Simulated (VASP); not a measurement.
# Ga15N17 (a cell with a defect): single point with PBE

System: Ga15N17 (a cell with a defect).

```
Ga N
1.0
     6.43724    0.00000    0.00000
    -3.21862    5.57482    0.00000
     0.00000    0.00000   10.48707
Ga N
15 17
Direct
  0.33651 0.16509 0.25138
  0.16240 0.32738 0.50051
  0.33854 0.16548 0.75137
  0.16523 0.33064 0.00179
  0.33436 0.66289 0.25057
  0.20958 0.86249 0.50677
  0.33321 0.65843 0.75018
  0.16608 0.83184 0.99924
  0.83637 0.16373 0.25276
  0.83341 0.16348 0.74988
  0.66496 0.32847 0.99350
  0.83275 0.66158 0.23464
  0.66317 0.85515 0.50369
  0.82911 0.65220 0.74828
  0.66533 0.83205 0.99890
  0.32058 0.16115 0.43413
  0.17025 0.33336 0.18815
  0.32738 0.16231 0.94220
  0.16718 0.32747 0.68974
  0.33215 0.66375 0.43949
  0.17006 0.83079 0.18785
  0.33185 0.66350 0.93832
  0.16670 0.82855 0.69097
  0.71647 0.44779 0.47695
  0.85032 0.15328 0.43179
  0.66670 0.32627 0.18482
  0.83598 0.16194 0.94122
  0.66548 0.32314 0.71350
  0.79798 0.64816 0.42838
  0.66446 0.83036 0.18643
  0.83403 0.66766 0.94141
  0.66718 0.82724 0.68971
```

```yaml
Program: VASP 6.6.1
Task: single point
Functional: PBE
Potentials_or_basis: VASP PAW PBE potentials, release 64 (Ga_d, N)
Cutoff: 520 eV
k_mesh: 1 × 1 × 1
Occupations: fermi-dirac, width 0.01 eV
Spin: collinear spin
Fixed_moment: 1 μB
```

The largest force is 1.595 eV/Å. The net moment is 1.00 μB per cell, the site moments are Ga +0.00, +0.08, +0.05, -0.00 (each value once); N -0.02, +0.00, +0.01, +0.02, +0.44, +0.05, +0.04 (each value once) μB and the valence electrons inside the program's atomic spheres are Ga 11.82, 11.85, 11.86, 11.81, 11.84, 11.80, 11.87, 11.83 (each value once); N 3.73, 3.77, 3.78, 3.75, 3.76, 3.65, 3.88 (each value once).

Forces on the atoms (eV/Å):
```
Ga  -0.139 -0.002  0.539
Ga   0.393 -0.606  0.167
Ga  -0.106  0.127  0.241
Ga   0.036 -0.133  0.301
Ga  -0.067  0.029 -0.037
Ga   0.264  0.336  0.392
Ga  -0.016 -0.050  0.302
Ga  -0.009  0.033  0.297
Ga   0.012  0.051  0.109
Ga   0.000  0.083  0.356
Ga   0.075 -0.051  0.180
Ga  -0.030  0.041 -0.120
Ga   0.175  0.024  0.478
Ga  -0.093 -0.019  0.384
Ga   0.117  0.053  0.305
N   -0.518  0.335 -0.358
N   -0.031  0.199 -0.182
N    0.046 -0.068 -0.379
N   -0.023  0.069 -0.386
N   -0.351  0.831 -0.013
N   -0.003 -0.226 -0.180
N   -0.019  0.123 -0.449
N    0.007 -0.072 -0.763
N   -0.048  0.073 -0.958
N    0.521  0.196 -0.143
N    0.053  0.177 -0.441
N    0.014 -0.051 -0.357
N   -0.022  0.174  1.080
N   -0.180 -1.426  0.692
N   -0.039 -0.167 -0.193
N    0.016 -0.024 -0.337
N   -0.035 -0.060 -0.528
```

Wall time 11 min on 1 thread of Intel Xeon 8481C (shared host), peak memory 0.57 GiB.

Caveat: the k points lie up to 1.13 Å⁻¹ apart, too coarse for converged energies, forces and pressures; the cell carries a net charge on a neutralising background, which shifts energy and pressure; the standard files for N, O and F lose accuracy on very short bonds; the total moment is fixed, so each spin has its own Fermi level and the state may be an excited one.
